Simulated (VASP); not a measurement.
A run of VASP 6.6.1 is set up as follows.

File INCAR:

```
SYSTEM = SrZrO2
  ALGO = Normal
  EDIFF = 1E-7
  EDIFFG = -0.08
  ENCUT = 600
  GGA = PE
  GGA_COMPAT = .FALSE.
  IBRION = 2
  ISIF = 3
  ISMEAR = 0
  LASPH = .TRUE.
  LCHARG = .FALSE.
  LREAL = .FALSE.
  LWAVE = .FALSE.
  NELM = 120
  NELMIN = 4
  NSW = 36
  PREC = Accurate
  SIGMA = 0.15
```

KPOINTS

```
k-points
0
G
  4 4 3
  0 0 0
```

Contents of POSCAR:

```
SrZrO2
1.0
    4.1574471100      0.0000000000      0.0000000000
   -2.0787235500      3.6004548100      0.0000000000
    0.0000000000      0.0000000000      4.3444741200
Sr Zr O
1 1 2
Direct
    0.0000000000      0.0000000000      0.0000000000
    0.0000000000      0.0000000000      0.5000000000
    0.3333333300      0.6666666700      0.0000000000
    0.6666666700      0.3333333300      0.0000000000
```

Potentials or basis: VASP PAW PBE potentials, release 64 (Sr_sv, Zr_sv, O).

Run with:

```console
$ cat potpaw_PBE.64/Sr_sv/POTCAR potpaw_PBE.64/Zr_sv/POTCAR potpaw_PBE.64/O/POTCAR > POTCAR
$ mpirun -np 1 vasp_std > vasp.out
```

Predict the space group after relaxing (to 0.1 Å).

P6/mmm (No. 191).

Predict the band gap on the k mesh.

zero (bands 17 and 18 overlap by 0.94 eV).

What does it give for the relaxed cell?

a = 4.077 Å, b = 4.077 Å, c = 6.156 Å, α = 90.00°, β = 90.00°, γ = 120.00°.

Stress tensor (GPa, compression positive):
```
-0.12  0.00  0.00
 0.00 -0.12  0.00
 0.00  0.00  0.13
```

Caveat: the k points lie up to 0.44 Å⁻¹ apart in the final cell, too coarse for converged energies and pressures of a metal.

Time and hardware: the PBE cell relaxation behind this (4 atoms in its input) needed 1.7 min (wall time) on one MPI rank of Intel Xeon 8481C. The host was shared, so the time is rough.
